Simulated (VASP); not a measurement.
# Tl (P6_3/mmc) in VASP: single point with PBE+D3(BJ)

Aim: the single point of Tl with PBE+D3(BJ).

Program: VASP 6.6.1. These are calculated values, not measurements. Logs are shortened: lines on timing, memory, paths and dates and some standing lists are left out, and cuts for length are marked.

**1. The cell of the first run**

It takes space group P6_3/mmc (No. 194, hexagonal). Conventional cell: a = 3.497 Å, b = 3.497 Å, c = 5.647 Å, α = 90.00°, β = 90.00°, γ = 120.00°. Within 4.6 Å of Tl (site symmetry -6m2) lie 12 Tl at 3.47 to 3.50 Å.

**2. Single point, PBE+D3(BJ)**

File INCAR:

```
SYSTEM = Tl
ALGO     = Normal         ! electronic algorithm
EDIFF    = 1E-6           ! SCF threshold, eV
ENCUT    = 500            ! plane-wave cutoff, eV
GGA      = PE             ! functional
GGA_COMPAT= .FALSE.      
ISIF     = 2              ! what is computed and relaxed
ISMEAR   = 0              ! smearing method
IVDW     = 12             ! dispersion correction
LASPH    = .TRUE.         ! aspherical terms in the spheres
LCHARG   = .FALSE.        ! write CHGCAR
LREAL    = .FALSE.        ! projectors in reciprocal space
LWAVE    = .FALSE.        ! write WAVECAR
NBANDS   = 20             ! bands
NELM     = 120            ! most SCF steps
PREC     = Accurate       ! precision mode
SIGMA    = 0.1            ! smearing width, eV
```

File KPOINTS:

```
k-points
0
G
  6 6 4
  0 0 0
```

File POSCAR:

```
Tl
1.0
    3.4973395198      0.0000000000      0.0000000000
   -1.7486697599      3.0287848698      0.0000000000
    0.0000000000      0.0000000000      5.6465616800
Tl
2
Direct
    0.3333333300      0.6666666700      0.2500000000
    0.6666666700      0.3333333300      0.7500000000
```

Potentials or basis: VASP PAW PBE potentials, release 64 (Tl_d).

Launch:

```sh
cat potpaw_PBE.64/Tl_d/POTCAR > POTCAR
mpirun -np 1 vasp_std > vasp.out
```

OUTCAR:

```text
SYSTEM = Tl
   EDIFF = 1E-6
   ENCUT = 500
   GGA = PE
   ISIF = 2
   ISMEAR = 0
   IVDW = 12
   LASPH = .TRUE.
   LREAL = .FALSE.
   NELM = 120
   PREC = Accurate
 IVDW          = 12

 ion  position               nearest neighbor table
   1  0.333  0.667  0.250-   2 3.47   2 3.47   2 3.47   2 3.47   2 3.47   2 3.47
   2  0.667  0.333  0.750-   1 3.47   1 3.47   1 3.47   1 3.47   1 3.47   1 3.47

  LATTYP: Found a hexagonal cell.
 ALAT       =     3.4973395198
 C/A-ratio  =     1.6145306019

  Lattice vectors:

 A1 = (   3.4973395198,   0.0000000000,   0.0000000000)
 A2 = (  -1.7486697599,   3.0287848698,   0.0000000000)
 A3 = (   0.0000000000,   0.0000000000,   5.6465616800)

Analysis of symmetry for initial positions (statically):
=====================================================================
 Subroutine PRICEL returns:
 Original cell was already a primitive cell.

 Routine SETGRP: Setting up the symmetry group for a
 hexagonal supercell.

 Subroutine GETGRP returns: Found 24 space group operations
 (whereof 12 operations were pure point group operations)
 out of a pool of 24 trial point group operations.

The static configuration has the point symmetry D_3d.
 The point group associated with its full space group is D_6h.

Analysis of symmetry for dynamics (positions and initial velocities):
=====================================================================
 Subroutine PRICEL returns:
 Original cell was already a primitive cell.

 Routine SETGRP: Setting up the symmetry group for a
 hexagonal supercell.

 Subroutine GETGRP returns: Found 24 space group operations
 (whereof 12 operations were pure point group operations)
 out of a pool of 24 trial point group operations.

The dynamic configuration has the point symmetry D_3d.
 The point group associated with its full space group is D_6h.

 Subroutine INISYM returns: Found 24 space group operations
 (whereof 12 operations are pure point group operations),
 and found     1 'primitive' translations

----------------------------------------------------------------------------------------

                                     Primitive cell

  volume of cell :      59.8123

  direct lattice vectors                    reciprocal lattice vectors
     3.497339520  0.000000000  0.000000000     0.285931633  0.165082705  0.000000000
    -1.748669760  3.028784870  0.000000000     0.000000000  0.330165411  0.000000000
     0.000000000  0.000000000  5.646561680     0.000000000  0.000000000  0.177098924

  length of vectors
     3.497339520  3.497339520  5.646561680     0.330165411  0.330165411  0.177098924

  position of ions in fractional coordinates (direct lattice)
     0.333333330  0.666666670  0.250000000
     0.666666670  0.333333330  0.750000000

  ion indices of the primitive-cell ions
   primitive index   ion index
                 1           1
                 2           2

----------------------------------------------------------------------------------------

 KPOINTS: k-points

Automatic generation of k-mesh.
 Grid dimensions read from file:
 generate k-points for:    6    6    4

 Generating k-lattice:

  Cartesian coordinates                     Fractional coordinates (reciprocal lattice)
     0.047655272  0.027513784  0.000000000     0.166666667  0.000000000  0.000000000
     0.000000000  0.055027568  0.000000000     0.000000000  0.166666667  0.000000000
     0.000000000  0.000000000  0.044274731     0.000000000  0.000000000  0.250000000

  Length of vectors
     0.055027568  0.055027568  0.044274731

  Shift w.r.t. Gamma in fractional coordinates (k-lattice)
     0.000000000  0.000000000  0.000000000

 Subroutine IBZKPT returns following result:
 ===========================================

 Found     21 irreducible k-points:

 Following reciprocal coordinates:
            Coordinates               Weight
  0.000000  0.000000  0.000000      1.000000
  0.166667  0.000000  0.000000      6.000000
  0.333333  0.000000  0.000000      6.000000
  0.500000  0.000000  0.000000      3.000000
  0.166667  0.166667  0.000000      6.000000
  0.333333  0.166667  0.000000     12.000000
[... 13 lines left out ...]
  0.333333  0.166667  0.500000     12.000000
  0.333333  0.333333  0.500000      2.000000
   k-points           NKPTS =     21   k-points in BZ     NKDIM =     21   number of bands    NBANDS=     20
   number of dos      NEDOS =    301   number of ions     NIONS =      2
   total plane-waves  NPLWV =  32928
   dimension x,y,z NGX =    28 NGY =   28 NGZ =   42
   dimension x,y,z NGXF=    56 NGYF=   56 NGZF=   84
   ions per type =               2
   NGX,Y,Z   is equivalent  to a cutoff of  13.31, 13.31, 12.37 a.u.
   NGXF,Y,Z  is equivalent  to a cutoff of  26.62, 26.62, 24.73 a.u.
 SYSTEM =  Tl
   PREC   = accura    normal or accurate (medium, high low for compatibility)
   ISTART =      0    job   : 0-new  1-cont  2-samecut
   ICHARG =      2    charge: 1-file 2-atom 10-const
   ISPIN  =      1    spin polarized calculation?
   LNONCOLLINEAR =      F non collinear calculations
   LSORBIT =      F    spin-orbit coupling
   LASPH  =      T    aspherical Exc in radial PAW
   ENCUT  =  500.0 eV  36.75 Ry    6.06 a.u.   6.38  6.38 10.29*2*pi/ulx,y,z
   NELM   =    120;   NELMIN=  2; NELMDL= -5     # of ELM steps
   EDIFF  = 0.1E-05   stopping-criterion for ELM
   LREAL  =      F    real-space projection
   EDIFFG = 0.1E-04   stopping-criterion for IOM
   NSW    =      0    number of steps for IOM
   IBRION =     -1    ionic relax: 0-MD 1-quasi-New 2-CG
   NFREE  =      0    steps in history (QN), initial steepest desc. (CG)
   ISIF   =      2    stress and relaxation
   ISYM   =      2    0-nonsym 1-usesym 2-fastsym
   POTIM  = 0.5000    time-step for ionic-motion
   TEBEG  =    0.0;   TEEND  =   0.0 temperature during run
   PSTRESS=    0.0 pullay stress
   NELECT =      26.0000    total number of electrons
   NUPDOWN=      -1.0000    fix difference up-down
   EMIN   =  10.00;   EMAX   =-10.00  energy-range for DOS
   EFERMI =   0.00;   METHOD = LEGACY
   ISMEAR =     0;   SIGMA  =   0.10  broadening in eV -4-tet -1-fermi 0-gaus
   EFERMI_NEDOS =   21; number of points for ismear=-14 and -15
   IALGO  =     38    algorithm
   IMIX   =      4    mixing-type and parameters
     AMIX     =   0.40;   BMIX     =  1.00
     AMIX_MAG =   1.60;   BMIX_MAG =  1.00
  volume/ion in A,a.u.               =      29.91       201.82
  Fermi-wavevector in a.u.,A,eV,Ry     =   1.240136  2.343517 20.924894  1.537936
  Thomas-Fermi vector in A             =   2.374589
   LORBIT       =      0    0 simple, 1 ext, 2 COOP (PROOUT), +10 PAW based schemes
   GGA     = PE    functional components
   LHFCALC =     F    Hartree Fock is set to
   AEXX    =    0.0000 exact exchange contribution
   IVDW    =    12    specifies the selected vdW correction
   LEPSILON=     F    determine dielectric tensor
   LRPA    =     F    only Hartree local field effects (RPA)
 non-spin polarized calculation
 Gauss-broadening in eV      SIGMA  =   0.10
  energy-cutoff  :      500.00
  volume of cell :       59.81
 maximum number of plane-waves:      1542
 NGX is ok and might be reduce to    28

 number of electron      25.9999999 magnetization

 Free energy of the ion-electron system (eV)
  ---------------------------------------------------
  ext. energy  EPLUGINS =         0.00000000
  ---------------------------------------------------
  free energy    TOTEN  =        -4.41864061 eV

  energy without entropy =       -4.41462293  energy(sigma->0) =       -4.41663177

 E-fermi :   6.1637     XC(G=0):  -9.9711

 val. band max:        6.0320070699   @ k =   0.3333   0.0000   0.0000
 cond. band min:       6.1976425569   @ k =   0.3333   0.3333   0.2500
 fundamental gap:      0.1656354870
 Fermi energy:         6.1636505019

 k-point     1 :       0.0000    0.0000    0.0000
  band No.  band energies     occupation
      1      -5.6045      2.00000
      2      -5.4228      2.00000
      3      -5.4064      2.00000
      4      -5.4064      2.00000
      5      -5.3611      2.00000
      6      -5.3611      2.00000
[... 12 lines left out ...]
     19      16.4039      0.00000
     20      16.7640      0.00000

 k-point     2 :       0.1667    0.0000    0.0000
  band No.  band energies     occupation
      1      -5.5707      2.00000
      2      -5.4494      2.00000
      3      -5.3783      2.00000
      4      -5.3460      2.00000
      5      -5.3266      2.00000
      6      -5.3048      2.00000
[... 12 lines left out ...]
     19      16.0662      0.00000
     20      17.6608      0.00000

 k-point     3 :       0.3333    0.0000    0.0000
  band No.  band energies     occupation
      1      -5.6722      2.00000
      2      -5.4981      2.00000
      3      -5.4813      2.00000
      4      -5.4002      2.00000
      5      -5.2864      2.00000
      6      -5.2024      2.00000
[... 12 lines left out ...]
     19      14.6924      0.00000
     20      16.3237      0.00000

 k-point     4 :       0.5000    0.0000    0.0000
  band No.  band energies     occupation
      1      -5.7293      2.00000
      2      -5.5812      2.00000
      3      -5.5247      2.00000
      4      -5.4335      2.00000
      5      -5.2467      2.00000
      6      -5.2274      2.00000
[... 12 lines left out ...]
     19      14.1428      0.00000
     20      15.8082      0.00000

 k-point     5 :       0.1667    0.1667    0.0000
  band No.  band energies     occupation
      1      -5.5185      2.00000
      2      -5.5161      2.00000
      3      -5.4529      2.00000
      4      -5.3869      2.00000
      5      -5.3137      2.00000
      6      -5.2450      2.00000
[... 12 lines left out ...]
     19      15.3040      0.00000
     20      17.3250      0.00000

 k-point     6 :       0.3333    0.1667    0.0000
  band No.  band energies     occupation
      1      -5.6007      2.00000
      2      -5.5831      2.00000
      3      -5.4400      2.00000
      4      -5.4063      2.00000
      5      -5.2522      2.00000
      6      -5.2477      2.00000
[... 12 lines left out ...]
     19      14.0268      0.00000
     20      17.1028      0.00000

 k-point     7 :       0.3333    0.3333    0.0000
  band No.  band energies     occupation
      1      -5.6274      2.00000
      2      -5.4021      2.00000
      3      -5.4021      2.00000
      4      -5.3369      2.00000
      5      -5.3369      2.00000
      6      -5.2950      2.00000
[... 12 lines left out ...]
     19      12.5396      0.00000
     20      21.5300      0.00000
[... 208 lines left out ...]
 k-point    17 :       0.3333    0.0000    0.5000
  band No.  band energies     occupation
      1      -5.5825      2.00000
      2      -5.5825      2.00000
      3      -5.4888      2.00000
      4      -5.4888      2.00000
      5      -5.2228      2.00000
      6      -5.2228      2.00000
[... 12 lines left out ...]
     19      14.8788      0.00000
     20      14.8788      0.00000

 k-point    18 :       0.5000    0.0000    0.5000
  band No.  band energies     occupation
      1      -5.5977      2.00000
      2      -5.5977      2.00000
      3      -5.5863      2.00000
      4      -5.5863      2.00000
      5      -5.2091      2.00000
      6      -5.2091      2.00000
[... 12 lines left out ...]
     19      14.6746      0.00000
     20      14.6746      0.00000

 k-point    19 :       0.1667    0.1667    0.5000
  band No.  band energies     occupation
      1      -5.5313      2.00000
      2      -5.5313      2.00000
      3      -5.4029      2.00000
      4      -5.4029      2.00000
      5      -5.2787      2.00000
      6      -5.2787      2.00000
[... 12 lines left out ...]
     19      17.5570      0.00000
     20      17.5570      0.00000

 k-point    20 :       0.3333    0.1667    0.5000
  band No.  band energies     occupation
      1      -5.5641      2.00000
      2      -5.5641      2.00000
      3      -5.4628      2.00000
      4      -5.4628      2.00000
      5      -5.2522      2.00000
      6      -5.2522      2.00000
[... 12 lines left out ...]
     19      16.7993      0.00000
     20      16.7993      0.00000

 k-point    21 :       0.3333    0.3333    0.5000
  band No.  band energies     occupation
      1      -5.5406      2.00000
      2      -5.5406      2.00000
      3      -5.3451      2.00000
      4      -5.3451      2.00000
      5      -5.2456      2.00000
      6      -5.2456      2.00000
[... 12 lines left out ...]
     19      16.7303      0.00000
     20      16.7303      0.00000

------------------------ aborting loop because EDIFF is reached ----------------------------------------

 Edisp (eV)   -0.65434

 E8    (eV) :    -0.3420

  FORCE on cell =-STRESS in cart. coord.  units (eV):
  Direction    XX          YY          ZZ          XY          YZ          ZX
  --------------------------------------------------------------------------------------
  -------------------------------------------------------------------------------------
  Total      -0.47450    -0.47450     0.34931     0.00000     0.00000     0.00000
  in kB     -12.71030   -12.71030     9.35689     0.00000     0.00000     0.00000
  external pressure =       -5.35 kB  Pullay stress =        0.00 kB

 VOLUME and BASIS-vectors are now :
 -----------------------------------------------------------------------------
  energy-cutoff  :      500.00
  volume of cell :       59.81
      direct lattice vectors                 reciprocal lattice vectors
     3.497339520  0.000000000  0.000000000     0.285931633  0.165082705  0.000000000
    -1.748669760  3.028784870  0.000000000     0.000000000  0.330165411  0.000000000
     0.000000000  0.000000000  5.646561680     0.000000000  0.000000000  0.177098924

 POSITION                                       TOTAL-FORCE (eV/Angst)
 -----------------------------------------------------------------------------------
     -0.00000      2.01919      1.41164         0.000000      0.000000      0.000000
      1.74867      1.00959      4.23492        -0.000000      0.000000      0.000000
 -----------------------------------------------------------------------------------
    total drift:                               -0.000004      0.000002      0.000000

  FREE ENERGIE OF THE ION-ELECTRON SYSTEM (eV)
  ---------------------------------------------------
  free  energy   TOTEN  =        -5.0729841087 eV

  energy  without entropy=       -5.0689664260  energy(sigma->0) =       -5.07097527
```

Wall time 19 s (1 thread of Intel Xeon 8481C, shared host); peak memory 0.18 GiB.

Results:

| Quantity | Value |
| --- | --- |
| Free energy | -5.0730 eV |
| Pressure | -0.5 GPa |
| Band gap on the k mesh | zero (bands 13 and 14 overlap by 5.35 eV) |
| Dispersion energy per atom | -0.327 eV |

Caveat: spin-orbit coupling is left out, which moves the levels of the heavy elements.

The gap in the log of VASP goes by the Fermi energy; the results here count the filled bands.